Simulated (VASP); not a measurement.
# TePb (Fm-3m) in VASP: vibrations by perturbation theory with PBE

Aim: the vibrations by perturbation theory of TePb with PBE.

Program: VASP 6.6.1. These are calculated values, not measurements. Logs are shortened: lines on timing, memory, paths and dates and some standing lists are left out, and cuts for length are marked.

### Step 1. The cell of the first run

It takes space group Fm-3m (No. 225, cubic). Conventional cell: a = 6.569 Å, b = 6.569 Å, c = 6.569 Å, α = 90.00°, β = 90.00°, γ = 90.00°. Within 4.3 Å of Te (site symmetry m-3m) lie 6 Pb at 3.28 Å. Pb (site symmetry m-3m) has 6 Te at 3.28 Å within 4.3 Å.

### Step 2. Vibrations by perturbation theory, PBE

INCAR

```
SYSTEM = TePb
  PREC = Accurate
  ENCUT = 500
  EDIFF = 1E-8
  ISMEAR = 0
  SIGMA = 0.01
  LREAL = .FALSE.
  LASPH = .TRUE.
  NELM = 120
  ALGO = Normal
  ISIF = 2
  LWAVE = .FALSE.
  LCHARG = .TRUE.
  GGA = PE
  NBANDS = 17
  IBRION = 8
  NSW = 1
  LEPSILON = .TRUE.
  GGA_COMPAT = .FALSE.
```

KPOINTS

```
Automatic mesh
0
G
  8 8 8
  0 0 0
```

POSCAR

```
TePb
1.0
    0.0000000000      3.2845317341      3.2845317341
    3.2845317341      0.0000000000      3.2845317341
    3.2845317341      3.2845317341      0.0000000000
Te Pb
1 1
Direct
    0.5000000000      0.5000000000      0.5000000000
    0.0000000000      0.0000000000      0.0000000000
```

Potentials or basis: VASP PAW PBE potentials, release 64 (Te, Pb_d).

Run with:

```sh
cat potpaw_PBE.64/Te/POTCAR potpaw_PBE.64/Pb_d/POTCAR > POTCAR
mpirun -np 1 vasp_std > vasp.out
```

OUTCAR:

```text
SYSTEM = TePb
   PREC = Accurate
   ENCUT = 500
   EDIFF = 1E-8
   ISMEAR = 0
   LREAL = .FALSE.
   LASPH = .TRUE.
   NELM = 120
   ISIF = 2
   GGA = PE
   IBRION = 8
   NSW = 1
   LEPSILON = .TRUE.

 ion  position               nearest neighbor table
   1  0.500  0.500  0.500-   2 3.28   2 3.28   2 3.28   2 3.28   2 3.28   2 3.28
   2  0.000  0.000  0.000-   1 3.28   1 3.28   1 3.28   1 3.28   1 3.28   1 3.28

  LATTYP: Found a face centered cubic cell.
 ALAT       =     6.5690634682

  Lattice vectors:

 A1 = (   0.0000000000,   3.2845317341,   3.2845317341)
 A2 = (   3.2845317341,   0.0000000000,   3.2845317341)
 A3 = (   3.2845317341,   3.2845317341,   0.0000000000)

Analysis of symmetry for initial positions (statically):
=====================================================================
 Subroutine PRICEL returns:
 Original cell was already a primitive cell.

 Routine SETGRP: Setting up the symmetry group for a
 face centered cubic supercell.

 Subroutine GETGRP returns: Found 48 space group operations
 (whereof 48 operations were pure point group operations)
 out of a pool of 48 trial point group operations.

The static configuration has the point symmetry O_h .

Analysis of symmetry for dynamics (positions and initial velocities):
=====================================================================
 Subroutine PRICEL returns:
 Original cell was already a primitive cell.

 Routine SETGRP: Setting up the symmetry group for a
 face centered cubic supercell.

 Subroutine GETGRP returns: Found 48 space group operations
 (whereof 48 operations were pure point group operations)
 out of a pool of 48 trial point group operations.

The dynamic configuration has the point symmetry O_h .

 Subroutine INISYM returns: Found 48 space group operations
 (whereof 48 operations are pure point group operations),
[... 713 lines left out ...]
     0.01015 -0.00000  0.00000
     0.00000 -0.00088 -0.00000
    -0.00000 -0.00000 -0.00088

 MACROSCOPIC STATIC DIELECTRIC TENSOR (including local field effects in DFT)
 ------------------------------------------------------
          26.801813    -0.000000     0.000000
          -0.000000    26.801813     0.000000
           0.000000    -0.000000    26.801813
 ------------------------------------------------------

 PIEZOELECTRIC TENSOR (including local field effects)  for field in x, y, z        (e  Angst)
          XX          YY          ZZ          XY          YZ          ZX
  --------------------------------------------------------------------------------
  x     0.00000     0.00000     0.00000     0.00000     0.00000     0.00000
  y     0.00000     0.00000     0.00000     0.00000     0.00000     0.00000
  z     0.00000     0.00000     0.00000     0.00000     0.00000     0.00000

 PIEZOELECTRIC TENSOR (including local field effects)  for field in x, y, z        (C/m^2)
          XX          YY          ZZ          XY          YZ          ZX
  --------------------------------------------------------------------------------
  x     0.00000     0.00000     0.00000     0.00000     0.00000     0.00000
  y     0.00000     0.00000     0.00000     0.00000     0.00000     0.00000
  z     0.00000     0.00000     0.00000     0.00000     0.00000     0.00000

 BORN EFFECTIVE CHARGES (including local field effects) (in |e|, cummulative output)
 ---------------------------------------------------------------------------------
 ion    1
    1    -5.68153     0.00000     0.00000
    2     0.00000    -5.68153     0.00000
    3     0.00000     0.00000    -5.68153
 ion    2
    1     5.68153     0.00000     0.00000
    2     0.00000     5.68153     0.00000
    3     0.00000     0.00000     5.68153

 INTERNAL STRAIN TENSOR FOR ION    2 for displacements in x,y,z  (eV/Angst):
          X           Y           Z          XY          YZ          ZX
  --------------------------------------------------------------------------------
  x     0.00000     0.00000     0.00000     0.00000     0.00000     0.00000
  y     0.00000     0.00000     0.00000     0.00000     0.00000     0.00000
  z     0.00000     0.00000     0.00000     0.00000     0.00000     0.00000

 SECOND DERIVATIVES (NOT SYMMETRIZED)
 ------------------------------------
               1X          1Y          1Z          2X          2Y          2Z
  1X    -0.134015    0.000000    0.000000    0.134015    0.000000    0.000000
  1Y     0.000000   -0.134015    0.000000    0.000000    0.134015    0.000000
  1Z     0.000000    0.000000   -0.134015    0.000000    0.000000    0.134015
  2X     0.125954    0.000000    0.000000   -0.125954    0.000000    0.000000
  2Y     0.000000    0.125954    0.000000    0.000000   -0.125954    0.000000
  2Z     0.000000    0.000000    0.125954    0.000000    0.000000   -0.125954

 Eigenvectors and eigenvalues of the dynamical matrix
 ----------------------------------------------------

   1 f  =    0.636668 THz     4.000301 2PiTHz   21.236946 cm-1     2.633045 meV
             X         Y         Z           dx          dy          dz
      3.284532  3.284532  3.284532    -0.795825    0.000000    0.000000
      0.000000  0.000000  0.000000     0.605526    0.000000    0.000000
[... 21 lines left out ...]
   6 f/i=    0.009516 THz     0.059789 2PiTHz    0.317411 cm-1     0.039354 meV
             X         Y         Z           dx          dy          dz
      3.284532  3.284532  3.284532     0.000000    0.581502    0.168869
      0.000000  0.000000  0.000000     0.000000    0.764252    0.221940

--------------------------------------------------------------------------------------------------------

 MACROSCOPIC STATIC DIELECTRIC TENSOR IONIC CONTRIBUTION
 ------------------------------------------------------
         633.789336     0.000000    -0.000000
           0.000000   633.789336    -0.000000
          -0.000000    -0.000000   633.789336
 ------------------------------------------------------

 ELASTIC MODULI CONTR FROM IONIC RELAXATION (kBar)
 Direction    XX          YY          ZZ          XY          YZ          ZX
 --------------------------------------------------------------------------------
 XX           0.0000      0.0000      0.0000      0.0000      0.0000      0.0000
 YY           0.0000      0.0000      0.0000      0.0000      0.0000      0.0000
 ZZ           0.0000      0.0000      0.0000      0.0000      0.0000      0.0000
 XY           0.0000      0.0000      0.0000      0.0000      0.0000      0.0000
 YZ           0.0000      0.0000      0.0000      0.0000      0.0000      0.0000
 ZX           0.0000      0.0000      0.0000      0.0000      0.0000      0.0000
 --------------------------------------------------------------------------------

 PIEZOELECTRIC TENSOR IONIC CONTR  for field in x, y, z        (C/m^2)
          XX          YY          ZZ          XY          YZ          ZX
  --------------------------------------------------------------------------------
  x     0.00000     0.00000     0.00000     0.00000     0.00000     0.00000
  y     0.00000     0.00000     0.00000     0.00000     0.00000     0.00000
  z     0.00000     0.00000     0.00000     0.00000     0.00000     0.00000
```

OSZICAR:

```text
N       E                     dE             d eps       ncg     rms          rms(c)
DAV:   1     0.150575515971E+03    0.15058E+03   -0.90833E+03   986   0.110E+03
DAV:   2     0.329415676393E+01   -0.14728E+03   -0.14276E+03  1052   0.287E+02
DAV:   3    -0.736206320210E+01   -0.10656E+02   -0.10561E+02  1280   0.846E+01
DAV:   4    -0.765699306927E+01   -0.29493E+00   -0.29480E+00  1239   0.158E+01
[... 215 lines left out ...]
RMM:   7    -0.336074694469E+00   -0.57593E-05   -0.20410E-07  3597   0.319E-03    0.185E-04
RMM:   8    -0.336073830262E+00    0.86421E-06   -0.45746E-08  3608   0.128E-03    0.434E-05
RMM:   9    -0.336074402619E+00   -0.57236E-06   -0.13489E-08  3730   0.532E-04    0.226E-05
RMM:  10    -0.336074518816E+00   -0.11620E-06    0.85294E-09  3757   0.253E-04    0.649E-06
RMM:  11    -0.336074516398E+00    0.24183E-08    0.15546E-09  3750   0.134E-04    0.750E-06
 Linear response finished
```

stdout:

```text
POSCAR found type information on POSCAR TePb
 POSCAR found :  2 types and       2 ions
 scaLAPACK will be used
 LDA part: xc-table for (Slater+PW92), standard interpolation
 POSCAR, INCAR and KPOINTS ok, starting setup
 FFT: planning ... GRIDC
 FFT: planning ... GRID_SOFT
 FFT: planning ... GRID
 WAVECAR not read
 entering main loop
[... 24 lines left out ...]
 dielectric tensor                  component  3 :    -0.151     1.551    26.802
 Linear response DOF=           2
 Linear response progress:
 first order change of Fermi-energy   0.25459E+00
 force on displaced ion       1 direction 1 :  -0.134   0.000   0.000
 Born effective charge ion    1 direction 1 :  -5.693   0.000   0.000
 Linear response progress:
 first order change of Fermi-energy  -0.26796E+00
 force on displaced ion       2 direction 1 :  -0.126   0.000   0.000
 Born effective charge ion    2 direction 1 :   5.670   0.000   0.000
 Born effective charges drift removed
 Linear response finished
```

Run time: 9 min. Hardware: 1 thread of Intel Xeon 8481C, shared host; peak memory 0.37 GiB.

What came out:

* Electronic dielectric tensor (diagonal): 26.80
* Born charges (mean of the diagonal): Te -5.68; Pb +5.68 e
* Highest phonon frequency at Γ, LO-TO splitting left out: 21 cm⁻¹

Phonon frequencies in cm⁻¹ (negative: imaginary):
| q point | frequencies |
| --- | --- |
| (0.000, 0.000, 0.000) | 0 0 0 21 21 21 |

Electronic dielectric tensor:
```
26.80  0.00  0.00
 0.00 26.80  0.00
 0.00  0.00 26.80
```

Born effective charge tensors (e):
atom 1, Te
```
-5.68  0.00  0.00
 0.00 -5.68  0.00
 0.00  0.00 -5.68
```
atom 2, Pb
```
5.68 0.00 0.00
0.00 5.68 0.00
0.00 0.00 5.68
```

Caveat: spin-orbit coupling is left out, which moves the levels of the heavy elements.
